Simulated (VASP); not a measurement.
# Fe (Fm-3m) in VASP: notebook

Runs on Fe. Level: r2SCAN. Tasks: single point.

Everything below comes from runs of VASP 6.6.1. Logs are shortened: lines on timing, memory, paths and dates and some standing lists are left out, and cuts for length are marked.

## Step 1: The cell of the first run

It takes space group Fm-3m (No. 225, cubic). The conventional cell has a = 3.413 Å, b = 3.413 Å, c = 3.413 Å, α = 90.00°, β = 90.00°, γ = 90.00°. Fe (site symmetry m-3m) has 12 Fe at 2.41 Å within 3.2 Å.

## Step 2: Single point, r2SCAN

POSCAR

```
Fe
1.0
    0.0000000000      1.7062696208      1.7062696208
    1.7062696208      0.0000000000      1.7062696208
    1.7062696208      1.7062696208      0.0000000000
Fe
1
Direct
    0.0000000000      0.0000000000      0.0000000000
```

INCAR.step1

```
PREC     = Accurate       # precision mode
ENCUT    = 520            # plane-wave cutoff, eV
ISMEAR   = -1             # smearing method
SIGMA    = 0.1            # smearing width, eV
LREAL    = F              # projectors in reciprocal space
LASPH    = T              # aspherical terms in the spheres
NELM     = 60             # most SCF steps
NBANDS   = 10             # bands
GGA      = PE             # functional
ALGO     = Normal         # electronic algorithm
EDIFF    = 1E-4           # SCF threshold, eV
LWAVE    = T              # write WAVECAR
LCHARG   = F              # write CHGCAR
```

INCAR.step2

```
PREC     = Accurate       # precision mode
ENCUT    = 520            # plane-wave cutoff, eV
EDIFF    = 1E-6           # SCF threshold, eV
ISMEAR   = -1             # smearing method
SIGMA    = 0.1            # smearing width, eV
LREAL    = F              # projectors in reciprocal space
LASPH    = T              # aspherical terms in the spheres
NELM     = 60             # most SCF steps
ALGO     = Normal         # electronic algorithm
ISIF     = 2              # what is computed and relaxed
LWAVE    = F              # write WAVECAR
LCHARG   = F              # write CHGCAR
METAGGA  = R2SCAN         # meta-GGA
LMIXTAU  = T            
NBANDS   = 10             # bands
ISTART   = 1
```

KPOINTS

```
Automatic mesh
0
Gamma
  26 26 26
```

Potentials or basis: VASP PAW PBE potentials, release 64 (Fe).

The run is started by

```bash
$ cat potpaw_PBE.64/Fe/POTCAR > POTCAR
$ cp INCAR.step1 INCAR
$ mpirun -np 1 vasp_std > vasp.out
$ cp INCAR.step2 INCAR
$ mpirun -np 1 vasp_std > vasp.out
```

OUTCAR:

```text
PREC = Accurate
   ENCUT = 520
   EDIFF = 1E-6
   ISMEAR = -1
   LREAL = F
   LASPH = T
   NELM = 60
   ISIF = 2
   METAGGA = R2SCAN
   ISTART = 1

 ion  position               nearest neighbor table
   1  0.000  0.000  0.000-

  LATTYP: Found a face centered cubic cell.
 ALAT       =     3.4125392416

  Lattice vectors:

 A1 = (   0.0000000000,   1.7062696208,   1.7062696208)
 A2 = (   1.7062696208,   0.0000000000,   1.7062696208)
 A3 = (   1.7062696208,   1.7062696208,   0.0000000000)

Analysis of symmetry for initial positions (statically):
=====================================================================
 Subroutine PRICEL returns:
 Original cell was already a primitive cell.

 Routine SETGRP: Setting up the symmetry group for a
 face centered cubic supercell.

 Subroutine GETGRP returns: Found 48 space group operations
 (whereof 48 operations were pure point group operations)
 out of a pool of 48 trial point group operations.

The static configuration has the point symmetry O_h .

Analysis of symmetry for dynamics (positions and initial velocities):
=====================================================================
 Subroutine PRICEL returns:
 Original cell was already a primitive cell.

 Routine SETGRP: Setting up the symmetry group for a
 face centered cubic supercell.

 Subroutine GETGRP returns: Found 48 space group operations
 (whereof 48 operations were pure point group operations)
 out of a pool of 48 trial point group operations.

The dynamic configuration has the point symmetry O_h .

 Subroutine INISYM returns: Found 48 space group operations
 (whereof 48 operations are pure point group operations),
 and found     1 'primitive' translations

----------------------------------------------------------------------------------------

                                     Primitive cell

  volume of cell :       9.9351

  direct lattice vectors                    reciprocal lattice vectors
     0.000000000  1.706269621  1.706269621    -0.293036923  0.293036923  0.293036923
     1.706269621  0.000000000  1.706269621     0.293036923 -0.293036923  0.293036923
     1.706269621  1.706269621  0.000000000     0.293036923  0.293036923 -0.293036923

  length of vectors
     2.413029639  2.413029639  2.413029639     0.507554840  0.507554840  0.507554840

  position of ions in fractional coordinates (direct lattice)
     0.000000000  0.000000000  0.000000000

  ion indices of the primitive-cell ions
   primitive index   ion index
                 1           1

----------------------------------------------------------------------------------------

 KPOINTS: Automatic mesh

Automatic generation of k-mesh.
 Grid dimensions read from file:
 generate k-points for:   26   26   26

 Generating k-lattice:

  Cartesian coordinates                     Fractional coordinates (reciprocal lattice)
    -0.011270651  0.011270651  0.011270651     0.038461538  0.000000000  0.000000000
     0.011270651 -0.011270651  0.011270651     0.000000000  0.038461538  0.000000000
     0.011270651  0.011270651 -0.011270651     0.000000000  0.000000000  0.038461538

  Length of vectors
     0.019521340  0.019521340  0.019521340

  Shift w.r.t. Gamma in fractional coordinates (k-lattice)
     0.000000000  0.000000000  0.000000000

 Subroutine IBZKPT returns following result:
 ===========================================

 Found    511 irreducible k-points:

 Following reciprocal coordinates:
            Coordinates               Weight
  0.000000  0.000000  0.000000      1.000000
  0.038462  0.000000  0.000000      8.000000
  0.076923  0.000000  0.000000      8.000000
  0.115385  0.000000  0.000000      8.000000
  0.153846  0.000000  0.000000      8.000000
  0.192308  0.000000  0.000000      8.000000
[... 16 lines left out ...]
  0.346154  0.038462  0.000000     24.000000
  0.384615  0.038462  0.000000     24.000000
 [... further k-points ...]
   k-points           NKPTS =    511   k-points in BZ     NKDIM =    511   number of bands    NBANDS=     10
   number of dos      NEDOS =    301   number of ions     NIONS =      1
   total plane-waves  NPLWV =   5832
   dimension x,y,z NGX =    18 NGY =   18 NGZ =   18
   dimension x,y,z NGXF=    36 NGYF=   36 NGZF=   36
   ions per type =               1
   NGX,Y,Z   is equivalent  to a cutoff of  12.40, 12.40, 12.40 a.u.
   NGXF,Y,Z  is equivalent  to a cutoff of  24.80, 24.80, 24.80 a.u.
 SYSTEM =  unknown system
   PREC   = accura    normal or accurate (medium, high low for compatibility)
   ISTART =      1    job   : 0-new  1-cont  2-samecut
   ICHARG =      0    charge: 1-file 2-atom 10-const
   ISPIN  =      1    spin polarized calculation?
   LNONCOLLINEAR =      F non collinear calculations
   LSORBIT =      F    spin-orbit coupling
   LASPH  =      T    aspherical Exc in radial PAW
   ENCUT  =  520.0 eV  38.22 Ry    6.18 a.u.   4.49  4.49  4.49*2*pi/ulx,y,z
   NELM   =     60;   NELMIN=  2; NELMDL=  0     # of ELM steps
   EDIFF  = 0.1E-05   stopping-criterion for ELM
   LREAL  =      F    real-space projection
   EDIFFG = 0.1E-04   stopping-criterion for IOM
   NSW    =      0    number of steps for IOM
   IBRION =     -1    ionic relax: 0-MD 1-quasi-New 2-CG
   NFREE  =      0    steps in history (QN), initial steepest desc. (CG)
   ISIF   =      2    stress and relaxation
   ISYM   =      2    0-nonsym 1-usesym 2-fastsym
   POTIM  = 0.5000    time-step for ionic-motion
   TEBEG  =    0.0;   TEEND  =   0.0 temperature during run
   PSTRESS=    0.0 pullay stress
   NELECT =       8.0000    total number of electrons
   NUPDOWN=      -1.0000    fix difference up-down
   EMIN   =  10.00;   EMAX   =-10.00  energy-range for DOS
   EFERMI =   0.00;   METHOD = LEGACY
   ISMEAR =    -1;   SIGMA  =   0.10  broadening in eV -4-tet -1-fermi 0-gaus
   EFERMI_NEDOS =   21; number of points for ismear=-14 and -15
   IALGO  =     38    algorithm
   IMIX   =      4    mixing-type and parameters
     AMIX     =   0.40;   BMIX     =  1.00
     AMIX_MAG =   1.60;   BMIX_MAG =  1.00
  volume/ion in A,a.u.               =       9.94        67.05
  Fermi-wavevector in a.u.,A,eV,Ry     =   1.523049  2.878145 31.561133  2.319678
  Thomas-Fermi vector in A             =   2.631545
   LORBIT       =      0    0 simple, 1 ext, 2 COOP (PROOUT), +10 PAW based schemes
   METAGGA = R2SCAN    functional components
   LHFCALC =     F    Hartree Fock is set to
   AEXX    =    0.0000 exact exchange contribution
   IVDW    =     0    specifies the selected vdW correction
   LEPSILON=     F    determine dielectric tensor
   LRPA    =     F    only Hartree local field effects (RPA)
 non-spin polarized calculation
  energy-cutoff  :      520.00
  volume of cell :        9.94
 maximum number of plane-waves:       283
 NGX is ok and might be reduce to    18
   NGX =  9   NGY =  9   NGZ =  9

 number of electron       8.0000005 magnetization

 Free energy of the ion-electron system (eV)
  ---------------------------------------------------
  ext. energy  EPLUGINS =         0.00000000
  ---------------------------------------------------
  free energy    TOTEN  =       -13.63320127 eV

  energy without entropy =      -13.58048165  energy(sigma->0) =      -13.60684146

 E-fermi :   6.9859     XC(G=0): -15.2141

 val. band max:        6.9836012316   @ k =   0.4615   0.3077   0.0769
 cond. band min:       6.9861901830   @ k =  -0.3846   0.3846   0.1154
 fundamental gap:      0.0025889514
 Fermi energy:         6.9858501366

 k-point     1 :       0.0000    0.0000    0.0000
  band No.  band energies     occupation
      1      -2.5108      2.00000
      2       5.2519      2.00000
      3       5.2519      2.00000
      4       5.2519      2.00000
      5       6.8977      1.41410
      6       6.8977      1.41410
      7      31.6094      0.00000
      8      37.7959      0.00000
      9      37.7959      0.00000
     10      37.7959      0.00000

 k-point     2 :       0.0385    0.0000    0.0000
  band No.  band energies     occupation
      1      -2.4431      2.00000
      2       5.2251      2.00000
      3       5.2722      2.00000
      4       5.2722      2.00000
      5       6.8876      1.45518
      6       6.8876      1.45518
      7      31.5461      0.00000
      8      36.8062      0.00000
      9      37.6990      0.00000
     10      37.6990      0.00000

 k-point     3 :       0.0769    0.0000    0.0000
  band No.  band energies     occupation
      1      -2.2418      2.00000
      2       5.1486      2.00000
      3       5.3294      2.00000
      4       5.3294      2.00000
      5       6.8612      1.55349
      6       6.8612      1.55348
      7      31.2641      0.00000
      8      35.1551      0.00000
      9      37.4586      0.00000
     10      37.4586      0.00000

 k-point     4 :       0.1154    0.0000    0.0000
  band No.  band energies     occupation
      1      -1.9136      2.00000
      2       5.0333      2.00000
      3       5.4113      2.00000
      4       5.4113      2.00000
      5       6.8311      1.64924
      6       6.8311      1.64923
      7      30.4689      0.00000
      8      33.8524      0.00000
      9      37.1620      0.00000
     10      37.1620      0.00000

 k-point     5 :       0.1538    0.0000    0.0000
  band No.  band energies     occupation
      1      -1.4701      2.00000
      2       4.8974      2.00000
      3       5.4952      2.00000
      4       5.4953      2.00000
      5       6.8198      1.68059
      6       6.8198      1.68058
      7      29.0135      0.00000
      8      33.1414      0.00000
      9      36.8676      0.00000
     10      36.8676      0.00000

 k-point     6 :       0.1923    0.0000    0.0000
  band No.  band energies     occupation
      1      -0.9311      2.00000
      2       4.7662      2.00000
      3       5.5510      2.00000
      4       5.5511      2.00000
      5       6.8570      1.56782
      6       6.8570      1.56781
      7      27.2170      0.00000
      8      32.7039      0.00000
      9      36.6037      0.00000
     10      36.6037      0.00000
[... 183 lines left out ...]
 k-point    21 :       0.2692    0.0385    0.0000
  band No.  band energies     occupation
      1       0.1371      2.00000
      2       4.6134      2.00000
      3       5.5173      2.00000
      4       5.5617      2.00000
      5       6.9614      1.12174
      6       7.2172      0.18010
      7      24.1223      0.00000
      8      31.7892      0.00000
      9      34.9196      0.00000
     10      37.8572      0.00000

 k-point    22 :       0.3077    0.0385    0.0000
  band No.  band energies     occupation
      1       0.7242      2.00000
      2       4.6933      2.00000
      3       5.4302      2.00000
      4       5.4959      2.00000
      5       7.1941      0.22160
      6       7.4097      0.02845
      7      22.2938      0.00000
      8      31.3617      0.00000
      9      34.7430      0.00000
     10      37.6865      0.00000

 k-point    23 :       0.3462    0.0385    0.0000
  band No.  band energies     occupation
      1       1.2021      2.00000
      2       4.9526      2.00000
      3       5.3335      2.00000
      4       5.4115      2.00000
      5       7.4581      0.01763
      6       7.6126      0.00379
      7      20.5584      0.00000
      8      30.9466      0.00000
      9      34.6408      0.00000
     10      37.3964      0.00000

 k-point    24 :       0.3846    0.0385    0.0000
  band No.  band energies     occupation
      1       1.5200      2.00000
      2       5.2200      2.00000
      3       5.3258      2.00000
      4       5.4268      2.00000
      5       7.7313      0.00116
      6       7.7992      0.00059
      7      18.9644      0.00000
      8      30.5762      0.00000
      9      34.6225      0.00000
     10      36.9009      0.00000

 [... further k-points ...]
[... 5 lines left out ...]
  --------------------------------------------------------------------------------------
  -------------------------------------------------------------------------------------
  Total        0.0353722      0.0353722      0.0353722      0.0000000     -0.0000000      0.0000000
  in kB        5.7042698      5.7042698      5.7042698      0.0000000     -0.0000000      0.0000000
  external PRESSURE =       5.7042698 kB  Pullay stress =       0.0000000 kB

 VOLUME and BASIS-vectors are now :
 -----------------------------------------------------------------------------
  energy-cutoff  :      520.00
  volume of cell :        9.94
      direct lattice vectors                 reciprocal lattice vectors
     0.000000000  1.706269621  1.706269621    -0.293036923  0.293036923  0.293036923
     1.706269621  0.000000000  1.706269621     0.293036923 -0.293036923  0.293036923
     1.706269621  1.706269621  0.000000000     0.293036923  0.293036923 -0.293036923

 POSITION                                       TOTAL-FORCE (eV/Angst)
 -----------------------------------------------------------------------------------
      0.00000      0.00000      0.00000         0.000000      0.000000      0.000000
 -----------------------------------------------------------------------------------
    total drift:                                0.000000     -0.000000     -0.000000

  FREE ENERGIE OF THE ION-ELECTRON SYSTEM (eV)
  ---------------------------------------------------
  free  energy   TOTEN  =       -13.6332012705 eV

  energy  without entropy=      -13.5804816480  energy(sigma->0) =      -13.60684146
```

It took 90 s on 1 thread of Intel Xeon Platinum 8488C (Sapphire Rapids), shared host; peak memory 0.17 GiB.

Results:

```yaml
Free_energy: -13.6332 eV
Pressure: 0.6 GPa
Band_gap_on_the_k_mesh: zero (band 4 reaches 8.37 eV, above the bottom of band 5 at 6.07 eV)
```

Caveat: the PAW data sets were made with another functional, which shifts forces and pressure a little; the run has no spin polarisation.

[end of part 1 of 2]
